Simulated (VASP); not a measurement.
Input of a VASP 6.6.1 run:

INCAR

```
SYSTEM = Cs4I
ALGO = Fast
EDIFF = 1E-7
ENCUT = 520
GGA = PE
ISIF = 2
ISMEAR = 0
LASPH = .True.
LCHARG = .False.
LREAL = .False.
LWAVE = .False.
NBANDS = 30
NELM = 60
PREC = Accurate
SIGMA = 0.1
```

Contents of KPOINTS:

```
k-points
0
Gamma
  4 4 4
  0 0 0
```

Contents of POSCAR:

```
Cs4I
1.0
    6.6303602900      0.0000000000      0.0000000000
    0.0000000000      6.6303602900      0.0000000000
    0.0000000000      0.0000000000      6.6303602900
Cs I
4 1
Direct
    0.5000000000      0.5000000000      0.5000000000
    0.5000000000      0.0000000000      0.0000000000
    0.0000000000      0.5000000000      0.0000000000
    0.0000000000      0.0000000000      0.5000000000
    0.0000000000      0.0000000000      0.0000000000
```

Potentials or basis: VASP PAW PBE potentials, release 64 (Cs_sv, I).

Run with:

```bash
$ cat potpaw_PBE.64/Cs_sv/POTCAR potpaw_PBE.64/I/POTCAR > POTCAR
$ mpirun -np 1 vasp_std > vasp.out
```

What does it give for the band gap on the k mesh?

Zero (an odd number of electrons rules out a gap without spin polarisation).

Predict the pressure.

5.3 GPa.

Caveat: the cell stands under pressure; spin-orbit coupling is left out, which moves the levels of the heavy elements.

Timing: the PBE single point behind this (5 atoms in its input) took 4.5 min on one MPI rank of virtual AMD Turin. The host was shared with other jobs.
